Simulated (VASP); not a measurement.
The system is HoNbSe3.

```
CELL_PARAMETERS angstrom
4.71932 0.00000 0.00000
-2.35966 4.08705 0.00000
0.00000 0.00000 7.75169
ATOMIC_POSITIONS crystal
Ho 0.00000 0.00000 0.93120
Nb 0.00000 0.00000 0.28085
Se 0.33333 0.66667 0.17025
Se 0.66667 0.33333 0.17025
Se 0.00000 0.00000 0.59327
```

The cell was generated, and may not be a known phase.

| Item | Value |
| --- | --- |
| Program | VASP 6.6.1 |
| Task | relaxation of cell and atoms |
| Functional | PBE |
| Potentials or basis | VASP PAW PBE potentials, release 64 (Ho_3, Nb_sv, Se), 4f in core |
| Cutoff | 500 eV |
| k mesh | 12 × 12 × 6 |
| Occupations | gaussian, width 0.1 eV |
| Spin | no spin polarisation |

At the start: pressure 0.2 GPa; volume 29.90 Å³/atom.

Task: How do energy, volume and symmetry change on relaxing?

Result: Over 10 steps the energy falls by 2.0 meV/atom; space group P6mm (No. 183, to 0.1 Å) before and after.

The path:
```tsv
step	energy change (eV)	largest force (eV/Å)	pressure (GPa)	volume (Å³)
1	0.0000	0.2637	0.23	149.52
2	-0.0083	0.0888	-0.40	150.45
3	-0.0086	0.1125	-0.31	150.31
4	-0.0098	0.0824	0.07	149.27
5	-0.0099	0.0392	-0.02	149.50
6	-0.0100	0.0178	0.01	149.37
7	-0.0101	0.0197	0.02	149.34
8	-0.0101	0.0194	0.02	149.37
9	-0.0102	0.0185	0.00	149.44
10	-0.0102	0.0049	-0.01	149.47
```

Final structure:
```
CELL_PARAMETERS angstrom
4.69760 0.00000 0.00000
-2.34880 4.06824 0.00000
0.00000 0.00000 7.82104
ATOMIC_POSITIONS crystal
Ho 0.00000 0.00000 0.92869
Nb 0.00000 0.00000 0.28245
Se 0.33333 0.66667 0.17124
Se 0.66667 0.33333 0.17124
Se 0.00000 0.00000 0.59221
```

Caveat: the run has no spin polarisation.

Timing: the PBE cell relaxation behind this (5 atoms in its input) took 52 min (wall time) on one MPI rank of AMD EPYC 7R43 (Zen 3). The command was `mpirun -np 1 vasp_std > vasp.out`. The host was shared, so the time is rough.
